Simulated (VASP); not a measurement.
# Pt (Fm-3m) in VASP: further runs

Runs on Pt. Level: r2SCAN. Tasks: single point.

All numbers are computed with VASP 6.6.1; they aren't measurements. Logs are shortened: lines on timing, memory, paths and dates and some standing lists are left out, and cuts for length are marked.

## (1) The cell of the first run

It takes space group Fm-3m (No. 225, cubic). The conventional cell has a = 3.861 Å, b = 3.861 Å, c = 3.861 Å, α = 90.00°, β = 90.00°, γ = 90.00°. Within 3.6 Å of Pt (site symmetry m-3m) lie 12 Pt at 2.73 Å.

## (2) Single point, r2SCAN (14.38 Å³/atom)

POSCAR reads:

```
Pt
1.0
    0.0000000000      1.9302591107      1.9302591107
    1.9302591107      0.0000000000      1.9302591107
    1.9302591107      1.9302591107      0.0000000000
Pt
1
Direct
    0.0000000000      0.0000000000      0.0000000000
```

INCAR.step1 reads:

```
SYSTEM = Pt
  ALGO = Normal
  EDIFF = 1E-5
  ENCUT = 550
  GGA = PE
  GGA_COMPAT = .FALSE.
  ISMEAR = -1
  LASPH = .TRUE.
  LCHARG = .FALSE.
  LREAL = .FALSE.
  LWAVE = .TRUE.
  NBANDS = 11
  NELM = 120
  PREC = Accurate
  SIGMA = 0.08
```

INCAR.step2 reads:

```
SYSTEM = Pt
  ALGO = Normal
  EDIFF = 1E-6
  ENCUT = 550
  GGA_COMPAT = .FALSE.
  ISIF = 2
  ISMEAR = -1
  ISTART = 1
  LASPH = .TRUE.
  LCHARG = .FALSE.
  LMIXTAU = .TRUE.
  LREAL = .FALSE.
  LWAVE = .FALSE.
  METAGGA = R2SCAN
  NBANDS = 11
  NELM = 120
  PREC = Accurate
  SIGMA = 0.08
```

KPOINTS reads:

```
k-points
0
G
  17 17 17
  0 0 0
```

Potentials or basis: VASP PAW PBE potentials, release 64 (Pt).

On the command line:

```
$ cat potpaw_PBE.64/Pt/POTCAR > POTCAR
$ cp INCAR.step1 INCAR
$ mpirun -np 1 vasp_std > vasp.out
$ cp INCAR.step2 INCAR
$ mpirun -np 1 vasp_std > vasp.out
```

OUTCAR:

```text
SYSTEM = Pt
   EDIFF = 1E-6
   ENCUT = 550
   ISIF = 2
   ISMEAR = -1
   ISTART = 1
   LASPH = .TRUE.
   LREAL = .FALSE.
   METAGGA = R2SCAN
   NELM = 120
   PREC = Accurate

 ion  position               nearest neighbor table
   1  0.000  0.000  0.000-

  LATTYP: Found a face centered cubic cell.
 ALAT       =     3.8605182214

  Lattice vectors:

 A1 = (   0.0000000000,   1.9302591107,   1.9302591107)
 A2 = (   1.9302591107,   0.0000000000,   1.9302591107)
 A3 = (   1.9302591107,   1.9302591107,   0.0000000000)

Analysis of symmetry for initial positions (statically):
=====================================================================
 Subroutine PRICEL returns:
 Original cell was already a primitive cell.

 Routine SETGRP: Setting up the symmetry group for a
 face centered cubic supercell.

 Subroutine GETGRP returns: Found 48 space group operations
 (whereof 48 operations were pure point group operations)
 out of a pool of 48 trial point group operations.

The static configuration has the point symmetry O_h .

Analysis of symmetry for dynamics (positions and initial velocities):
=====================================================================
 Subroutine PRICEL returns:
 Original cell was already a primitive cell.

 Routine SETGRP: Setting up the symmetry group for a
 face centered cubic supercell.

 Subroutine GETGRP returns: Found 48 space group operations
 (whereof 48 operations were pure point group operations)
 out of a pool of 48 trial point group operations.

The dynamic configuration has the point symmetry O_h .

 Subroutine INISYM returns: Found 48 space group operations
 (whereof 48 operations are pure point group operations),
 and found     1 'primitive' translations

----------------------------------------------------------------------------------------

                                     Primitive cell

  volume of cell :      14.3839

  direct lattice vectors                    reciprocal lattice vectors
     0.000000000  1.930259111  1.930259111    -0.259032581  0.259032581  0.259032581
     1.930259111  0.000000000  1.930259111     0.259032581 -0.259032581  0.259032581
     1.930259111  1.930259111  0.000000000     0.259032581  0.259032581 -0.259032581

  length of vectors
     2.729798613  2.729798613  2.729798613     0.448657592  0.448657592  0.448657592

  position of ions in fractional coordinates (direct lattice)
     0.000000000  0.000000000  0.000000000

  ion indices of the primitive-cell ions
   primitive index   ion index
                 1           1

----------------------------------------------------------------------------------------

 KPOINTS: k-points

Automatic generation of k-mesh.
 Grid dimensions read from file:
 generate k-points for:   17   17   17

 Generating k-lattice:

  Cartesian coordinates                     Fractional coordinates (reciprocal lattice)
    -0.015237211  0.015237211  0.015237211     0.058823529  0.000000000  0.000000000
     0.015237211 -0.015237211  0.015237211     0.000000000  0.058823529  0.000000000
     0.015237211  0.015237211 -0.015237211     0.000000000  0.000000000  0.058823529

  Length of vectors
     0.026391623  0.026391623  0.026391623

  Shift w.r.t. Gamma in fractional coordinates (k-lattice)
     0.000000000  0.000000000  0.000000000

 Subroutine IBZKPT returns following result:
 ===========================================

 Found    165 irreducible k-points:

 Following reciprocal coordinates:
            Coordinates               Weight
  0.000000  0.000000  0.000000      1.000000
  0.058824  0.000000  0.000000      8.000000
  0.117647  0.000000  0.000000      8.000000
  0.176471  0.000000  0.000000      8.000000
  0.235294  0.000000  0.000000      8.000000
  0.294118  0.000000  0.000000      8.000000
[... 16 lines left out ...]
 -0.176471  0.058824  0.000000     24.000000
 -0.117647  0.058824  0.000000     24.000000
 [... further k-points ...]
   k-points           NKPTS =    165   k-points in BZ     NKDIM =    165   number of bands    NBANDS=     11
   number of dos      NEDOS =    301   number of ions     NIONS =      1
   total plane-waves  NPLWV =  13824
   dimension x,y,z NGX =    24 NGY =   24 NGZ =   24
   dimension x,y,z NGXF=    48 NGYF=   48 NGZF=   48
   ions per type =               1
   NGX,Y,Z   is equivalent  to a cutoff of  14.62, 14.62, 14.62 a.u.
   NGXF,Y,Z  is equivalent  to a cutoff of  29.23, 29.23, 29.23 a.u.
 SYSTEM =  Pt
   PREC   = accura    normal or accurate (medium, high low for compatibility)
   ISTART =      1    job   : 0-new  1-cont  2-samecut
   ICHARG =      0    charge: 1-file 2-atom 10-const
   ISPIN  =      1    spin polarized calculation?
   LNONCOLLINEAR =      F non collinear calculations
   LSORBIT =      F    spin-orbit coupling
   LASPH  =      T    aspherical Exc in radial PAW
   ENCUT  =  550.0 eV  40.42 Ry    6.36 a.u.   5.22  5.22  5.22*2*pi/ulx,y,z
   NELM   =    120;   NELMIN=  2; NELMDL=  0     # of ELM steps
   EDIFF  = 0.1E-05   stopping-criterion for ELM
   LREAL  =      F    real-space projection
   EDIFFG = 0.1E-04   stopping-criterion for IOM
   NSW    =      0    number of steps for IOM
   IBRION =     -1    ionic relax: 0-MD 1-quasi-New 2-CG
   NFREE  =      0    steps in history (QN), initial steepest desc. (CG)
   ISIF   =      2    stress and relaxation
   ISYM   =      2    0-nonsym 1-usesym 2-fastsym
   POTIM  = 0.5000    time-step for ionic-motion
   TEBEG  =    0.0;   TEEND  =   0.0 temperature during run
   PSTRESS=    0.0 pullay stress
   NELECT =      10.0000    total number of electrons
   NUPDOWN=      -1.0000    fix difference up-down
   EMIN   =  10.00;   EMAX   =-10.00  energy-range for DOS
   EFERMI =   0.00;   METHOD = LEGACY
   ISMEAR =    -1;   SIGMA  =   0.08  broadening in eV -4-tet -1-fermi 0-gaus
   EFERMI_NEDOS =   21; number of points for ismear=-14 and -15
   IALGO  =     38    algorithm
   IMIX   =      4    mixing-type and parameters
     AMIX     =   0.40;   BMIX     =  1.00
     AMIX_MAG =   1.60;   BMIX_MAG =  1.00
  volume/ion in A,a.u.               =      14.38        97.07
  Fermi-wavevector in a.u.,A,eV,Ry     =   1.450271  2.740615 28.616951  2.103287
  Thomas-Fermi vector in A             =   2.567902
   LORBIT       =      0    0 simple, 1 ext, 2 COOP (PROOUT), +10 PAW based schemes
   METAGGA = R2SCAN    functional components
   LHFCALC =     F    Hartree Fock is set to
   AEXX    =    0.0000 exact exchange contribution
   IVDW    =     0    specifies the selected vdW correction
   LEPSILON=     F    determine dielectric tensor
   LRPA    =     F    only Hartree local field effects (RPA)
 non-spin polarized calculation
  energy-cutoff  :      550.00
  volume of cell :       14.38
 maximum number of plane-waves:       440
 NGX is ok and might be reduce to    24

 number of electron      10.0000000 magnetization

 Free energy of the ion-electron system (eV)
  ---------------------------------------------------
  ext. energy  EPLUGINS =         0.00000000
  ---------------------------------------------------
  free energy    TOTEN  =       -51.46299080 eV

  energy without entropy =      -51.43202680  energy(sigma->0) =      -51.44750880

 E-fermi :  11.9563     XC(G=0): -14.9716

 val. band max:       11.9550455197   @ k =   0.4706   0.0000   0.0000
 cond. band min:      11.9713272120   @ k =   0.4118   0.4118   0.0000
 fundamental gap:      0.0162816922
 Fermi energy:        11.9562716235

 k-point     1 :       0.0000    0.0000    0.0000
  band No.  band energies     occupation
      1       0.8898      2.00000
      2       7.7243      2.00000
      3       7.7243      2.00000
      4       7.7243      2.00000
      5      10.0722      2.00000
      6      10.0722      2.00000
      7      27.2807      0.00000
      8      32.7374      0.00000
      9      32.7374      0.00000
     10      32.7374      0.00000
     11      38.7914      0.00000

 k-point     2 :       0.0588    0.0000    0.0000
  band No.  band energies     occupation
      1       1.0422      2.00000
      2       7.6533      2.00000
      3       7.7864      2.00000
      4       7.7864      2.00000
      5      10.0366      2.00000
      6      10.0366      2.00000
      7      27.5243      0.00000
      8      31.9906      0.00000
      9      32.9761      0.00000
     10      32.9761      0.00000
     11      39.6377      0.00000

 k-point     3 :       0.1176    0.0000    0.0000
  band No.  band energies     occupation
      1       1.4827      2.00000
      2       7.4761      2.00000
      3       7.9449      2.00000
      4       7.9449      2.00000
      5       9.9653      2.00000
      6       9.9653      2.00000
      7      28.1821      0.00000
      8      30.4359      0.00000
      9      33.6686      0.00000
     10      33.6686      0.00000
     11      40.3923      0.00000

 k-point     4 :       0.1765    0.0000    0.0000
  band No.  band energies     occupation
      1       2.1502      2.00000
      2       7.2976      2.00000
      3       8.1060      2.00000
      4       8.1060      2.00000
      5       9.9696      2.00000
      6       9.9696      2.00000
      7      28.6754      0.00000
      8      28.9887      0.00000
      9      34.7411      0.00000
     10      34.7411      0.00000
     11      38.4854      0.00000

 k-point     5 :       0.2353    0.0000    0.0000
  band No.  band energies     occupation
      1       2.9051      2.00000
      2       7.3004      2.00000
      3       8.1388      2.00000
      4       8.1388      2.00000
      5      10.1923      2.00000
      6      10.1923      2.00000
      7      26.7992      0.00000
      8      29.3618      0.00000
      9      35.9904      0.00000
     10      35.9904      0.00000
     11      37.2021      0.00000
[... 211 lines left out ...]
 k-point    21 :      -0.2941    0.0588    0.0000
  band No.  band energies     occupation
      1       3.7722      2.00000
      2       7.7575      2.00000
      3       7.9936      2.00000
      4       8.0477      2.00000
      5      10.4698      2.00000
      6      11.3598      1.99884
      7      24.0562      0.00000
      8      28.7280      0.00000
      9      33.6565      0.00000
     10      36.5159      0.00000
     11      37.1110      0.00000

 k-point    22 :      -0.2353    0.0588    0.0000
  band No.  band energies     occupation
      1       3.2672      2.00000
      2       7.2328      2.00000
      3       8.1167      2.00000
      4       8.2061      2.00000
      5       9.9433      2.00000
      6      10.7848      2.00000
      7      26.2294      0.00000
      8      29.4374      0.00000
      9      34.4854      0.00000
     10      35.8732      0.00000
     11      37.7351      0.00000

 k-point    23 :      -0.1765    0.0588    0.0000
  band No.  band energies     occupation
      1       2.5295      2.00000
      2       7.1524      2.00000
      3       8.1797      2.00000
      4       8.2230      2.00000
      5       9.6708      2.00000
      6      10.3659      2.00000
      7      28.1471      0.00000
      8      29.3752      0.00000
      9      33.9270      0.00000
     10      36.0739      0.00000
     11      36.9705      0.00000

 k-point    24 :      -0.1176    0.0588    0.0000
  band No.  band energies     occupation
      1       1.8135      2.00000
      2       7.3139      2.00000
      3       8.0578      2.00000
      4       8.0908      2.00000
      5       9.7069      2.00000
      6      10.1627      2.00000
      7      28.6467      0.00000
      8      29.8524      0.00000
      9      33.2019      0.00000
     10      34.6651      0.00000
     11      39.2676      0.00000

 [... further k-points ...]

------------------------ aborting loop because EDIFF is reached ----------------------------------------

  FORCE on cell =-STRESS in cart. coord.  units (eV):
  Direction    XX          YY          ZZ          XY          YZ          ZX
  --------------------------------------------------------------------------------------
  -------------------------------------------------------------------------------------
  Total        1.8775719      1.8775719      1.8775719      0.0000000      0.0000000      0.0000000
  in kB      209.1367386    209.1367386    209.1367386      0.0000000      0.0000000      0.0000000
  external PRESSURE =     209.1367386 kB  Pullay stress =       0.0000000 kB

 VOLUME and BASIS-vectors are now :
 -----------------------------------------------------------------------------
  energy-cutoff  :      550.00
  volume of cell :       14.38
      direct lattice vectors                 reciprocal lattice vectors
     0.000000000  1.930259111  1.930259111    -0.259032581  0.259032581  0.259032581
     1.930259111  0.000000000  1.930259111     0.259032581 -0.259032581  0.259032581
     1.930259111  1.930259111  0.000000000     0.259032581  0.259032581 -0.259032581

 POSITION                                       TOTAL-FORCE (eV/Angst)
 -----------------------------------------------------------------------------------
      0.00000      0.00000      0.00000         0.000000      0.000000      0.000000
 -----------------------------------------------------------------------------------
    total drift:                               -0.000000     -0.000000     -0.000000

  FREE ENERGIE OF THE ION-ELECTRON SYSTEM (eV)
  ---------------------------------------------------
  free  energy   TOTEN  =       -51.4629907969 eV

  energy  without entropy=      -51.4320268001  energy(sigma->0) =      -51.44750880
```

It took 73 s on 1 thread of Intel Xeon 8481C, shared host; peak memory 0.17 GiB.

What came out:

```
Free energy            : -51.4630 eV
Pressure               : 20.9 GPa
Band gap on the k mesh : zero (bands 5 and 6 overlap by 2.52 eV)
```

Caveat: the cell stands under pressure; the PAW data sets were made with another functional, which shifts forces and pressure a little; spin-orbit coupling is left out, which moves the levels of the heavy elements.

## (3) Single point, r2SCAN

POSCAR is that of step 2.

INCAR.step1 reads:

```
SYSTEM = Pt
  PREC = Accurate
  ENCUT = 550
  ISMEAR = 1
  SIGMA = 0.01
  LREAL = .False.
  LASPH = .True.
  NELM = 120
  NBANDS = 11
  GGA = PE
  ALGO = Normal
  EDIFF = 1E-5
  LWAVE = .True.
  LCHARG = .False.
  GGA_COMPAT = .False.
```

INCAR.step2 reads:

```
SYSTEM = Pt
  PREC = Accurate
  ENCUT = 550
  EDIFF = 1E-6
  ISMEAR = 1
  SIGMA = 0.01
  LREAL = .False.
  LASPH = .True.
  NELM = 120
  ALGO = Normal
  ISIF = 2
  LWAVE = .False.
  LCHARG = .True.
  METAGGA = R2SCAN
  LMIXTAU = .True.
  LELF = .True.
  LVHAR = .True.
  NBANDS = 11
  ISTART = 1
  GGA_COMPAT = .False.
```

KPOINTS reads:

```
Automatic mesh
0
Gamma
  17 17 17
  0 0 0
```

Potentials or basis: VASP PAW PBE potentials, release 64 (Pt).

On the command line:

```
$ cat potpaw_PBE.64/Pt/POTCAR > POTCAR
$ cp INCAR.step1 INCAR
$ mpirun -np 1 vasp_std > vasp.out
$ cp INCAR.step2 INCAR
$ mpirun -np 1 vasp_std > vasp.out
```

It took 74 s on 1 thread of Intel Xeon 8481C, shared host; peak memory 0.16 GiB.

Results (log left out):

| Property | Result |
| --- | --- |
| Free energy | -51.4450 eV |
| Pressure | 20.7 GPa |
| Band gap on the k mesh | zero (bands 5 and 6 overlap by 2.52 eV) |

Levels at points of the mesh, in eV from the Fermi level:
```csv
k point,band 2,band 3,band 4,band 5,band 6,band 7,band 8,band 9
"(0.00, 0.00, 0.00)",-4.22,-4.22,-4.22,-1.87,-1.87,15.34,20.80,20.80
```

Caveat: the cell stands under pressure; the PAW data sets were made with another functional, which shifts forces and pressure a little; spin-orbit coupling is left out, which moves the levels of the heavy elements.

## (4) Single point, r2SCAN (6.89 Å³/atom)

This run uses another cell than the first one, of 6.89 Å³/atom.

POSCAR reads:

```
Pt
1.0
    0.0000000000      1.5100007547      1.5100007547
    1.5100007547      0.0000000000      1.5100007547
    1.5100007547      1.5100007547      0.0000000000
Pt
1
Direct
    0.0000000000      0.0000000000      0.0000000000
```

INCAR.step1 reads:

```
  PREC = Accurate
  ENCUT = 550
  ISMEAR = -1
  SIGMA = 0.08
  LREAL = False
  LASPH = True
  NELM = 120
  NBANDS = 11
  GGA = PE
  ALGO = Normal
  EDIFF = 1E-5
  LWAVE = True
  LCHARG = False
  GGA_COMPAT = False
```

INCAR.step2 reads:

```
  PREC = Accurate
  ENCUT = 550
  EDIFF = 1E-6
  ISMEAR = -1
  SIGMA = 0.08
  LREAL = False
  LASPH = True
  NELM = 120
  ALGO = Normal
  ISIF = 2
  LWAVE = False
  LCHARG = False
  METAGGA = R2SCAN
  LMIXTAU = True
  NBANDS = 11
  ISTART = 1
  GGA_COMPAT = False
```

KPOINTS reads:

```
Automatic mesh
0
Gamma
  17 17 17
```

On the command line:

```
$ cat potpaw_PBE.64/Pt/POTCAR > POTCAR
$ cp INCAR.step1 INCAR
$ mpirun -np 1 vasp_std > vasp.out
$ cp INCAR.step2 INCAR
$ mpirun -np 1 vasp_std > vasp.out
```

It took 36 s on 1 thread of AMD EPYC (Zen 3), shared host; peak memory 0.1 GiB.

The run converged, but its numbers aren't listed here, since they failed a check.

Caveat: the cell stands under pressure; the PAW data sets were made with another functional, which shifts forces and pressure a little; spin-orbit coupling is left out, which moves the levels of the heavy elements.

(Part 1 of 2 ends here.)

The gap in the log of VASP goes by the Fermi energy; the results here count the filled bands.